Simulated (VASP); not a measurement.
A run of VASP 6.6.1 is set up as follows.

The input INCAR:

```
ALGO = Normal
EDIFF = 1E-6
ENCUT = 500
GGA = PS
GGA_COMPAT = F
ISIF = 2
ISMEAR = 0
LASPH = T
LCHARG = F
LREAL = F
LWAVE = F
NBANDS = 16
NELM = 120
PREC = Accurate
SIGMA = 0.1
```

The input KPOINTS:

```
k-points
0
Gamma
  12 12 12
```

The input POSCAR:

```
GaSb
1.0
    0.0000000000      3.0558669880      3.0558669880
    3.0558669880      0.0000000000      3.0558669880
    3.0558669880      3.0558669880      0.0000000000
Ga Sb
1 1
Direct
    0.0000000000      0.0000000000      0.0000000000
    0.2500000000      0.2500000000      0.2500000000
```

Potentials or basis: VASP PAW PBE potentials, release 64 (Ga_d, Sb).

The run is started by

```bash
$ cat potpaw_PBE.64/Ga_d/POTCAR potpaw_PBE.64/Sb/POTCAR > POTCAR
$ mpirun -np 1 vasp_std > vasp.out
```

Predict the band gap on the k mesh.

0.01 eV.

What does it give for the pressure?

0.1 GPa.

Caveat: semilocal functionals underestimate gaps, and a narrow one can read as zero; the PAW data sets were made with another functional, which shifts forces and pressure a little; spin-orbit coupling is left out, which moves the levels of the heavy elements. A k mesh can miss the band edges.

Cost: the PBEsol single point behind this (2 atoms in its input) took 35 s of wall time on one MPI rank of Intel Xeon 8481C. The host was shared with other jobs.
